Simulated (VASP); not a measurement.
Crystal: AgO2.

```
Ag O
1.0
     0.00000    2.71738    2.71738
     2.71738    0.00000    2.71738
     2.71738    2.71738    0.00000
Ag O
1 2
Direct
  0.50000 0.50000 0.50000
  0.75000 0.75000 0.75000
  0.25000 0.25000 0.25000
```

The cell was generated, and may not be a known phase.

| Item | Value |
| --- | --- |
| Program | VASP 6.6.1 |
| Task | relaxation of cell and atoms |
| Functional | PBE |
| Potentials or basis | VASP PAW PBE potentials, release 64 (Ag, O) |
| Cutoff | 600 eV |
| k mesh | 6 × 6 × 6 |
| Occupations | gaussian, width 0.2 eV |
| Spin | no spin polarisation |

At the start: pressure -14.8 GPa; volume 13.38 Å³/atom.

Q: Where does the relaxation end?

A: Over 3 steps the energy falls by 105.2 meV/atom and the volume is 11.44 Å³/atom (-14.4 %); space group Fm-3m (No. 225, to 0.1 Å) before and after.

Step by step:
```
step  energy change (eV)  largest force (eV/Å)  pressure (GPa)  volume (Å³)
   1              0.0000                0.0000          -14.76        40.13
   2             -0.3030                0.0000            4.36        33.39
   3             -0.3155                0.0000            0.04        34.33
```

Final structure:
```
Ag O
1.0
     0.00000    2.57964    2.57964
     2.57964    0.00000    2.57964
     2.57964    2.57964    0.00000
Ag O
1 2
Direct
  0.50000 0.50000 0.50000
  0.75000 0.75000 0.75000
  0.25000 0.25000 0.25000
```

Caveat: an odd number of electrons without spin polarisation forces a metal; a magnetic or distorted state may lie lower.

Run time: the PBE cell relaxation behind this (3 atoms in its input) needed 27 s on one MPI rank of Intel Xeon (Emerald Rapids). The command was `mpirun -np 1 vasp_std > vasp.out`. The host was shared, so the time is rough.
